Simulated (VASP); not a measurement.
Set up this calculation in VASP 6.6.1, as the native input.

```
Task                    : single point
Functional              : PBE
Potentials or basis     : VASP PAW PBE potentials, release 64 (Au, Ru_pv)
Cutoff                  : 400 eV
k mesh                  : 11 × 11 × 11
Occupations             : fermi-dirac, width 0.1 eV
Spin                    : no spin polarisation
Dipole correction       : no
k mesh for the DOS      : 17 × 17 × 17
Occupations for the DOS : tetrahedron
Further INCAR settings  : ALGO = Normal; EDIFF = 1e-06; NBANDS = 20
```

The system is RuAu.

```
Au Ru
1.0
     3.03500    0.00000    0.00000
     0.00000    3.03500    0.00000
     0.00000    0.00000    3.03500
Au Ru
1 1
Direct
  0.00000 0.00000 0.00000
  0.50000 0.50000 0.50000
```

The input as run:

POSCAR

```
RuAu
1.0
    3.0350050000      0.0000000000      0.0000000000
    0.0000000000      3.0350050000      0.0000000000
    0.0000000000      0.0000000000      3.0350050000
Au Ru
1 1
Direct
    0.0000000000      0.0000000000      0.0000000000
    0.5000000000      0.5000000000      0.5000000000
```

INCAR.step1

```
SYSTEM = RuAu
ALGO = Normal ; EDIFF = 1E-6
ENCUT = 400 ; GGA = PE
GGA_COMPAT = .FALSE. ; ISIF = 2
ISMEAR = -1 ; LASPH = .TRUE.
LCHARG = .TRUE. ; LMAXMIX = 4
LORBIT = 11 ; LREAL = .FALSE.
LWAVE = .FALSE. ; NBANDS = 20
NEDOS = 2001 ; NELM = 120
PREC = Accurate ; SIGMA = 0.1
```

KPOINTS.step1

```
k-points
0
G
  11 11 11
  0 0 0
```

INCAR.step2

```
SYSTEM = RuAu
ALGO = Normal ; EDIFF = 1E-6
ENCUT = 400 ; GGA = PE
GGA_COMPAT = .FALSE. ; ICHARG = 11
ISIF = 2 ; ISMEAR = -5
LASPH = .TRUE. ; LCHARG = .FALSE.
LMAXMIX = 4 ; LORBIT = 11
LREAL = .FALSE. ; LWAVE = .FALSE.
NBANDS = 20 ; NEDOS = 1001
NELM = 120 ; PREC = Accurate
SIGMA = 0.1
```

KPOINTS.step2

```
k-points
0
G
  17 17 17
  0 0 0
```

Potentials or basis: VASP PAW PBE potentials, release 64 (Au, Ru_pv).

Run with:

```sh
$ cat potpaw_PBE.64/Au/POTCAR potpaw_PBE.64/Ru_pv/POTCAR > POTCAR
$ cp INCAR.step1 INCAR
$ cp KPOINTS.step1 KPOINTS
$ mpirun -np 1 vasp_std > vasp.out
$ cp INCAR.step2 INCAR
$ cp KPOINTS.step2 KPOINTS
$ mpirun -np 1 vasp_std > vasp.out
```

It gave:

```json
{"Valence electrons inside the program's atomic spheres": "Au 9.99; Ru 12.63"}
```

Wall time 43 s on 1 thread of Intel Xeon 8481C, on a shared host, peak memory 0.18 GiB.
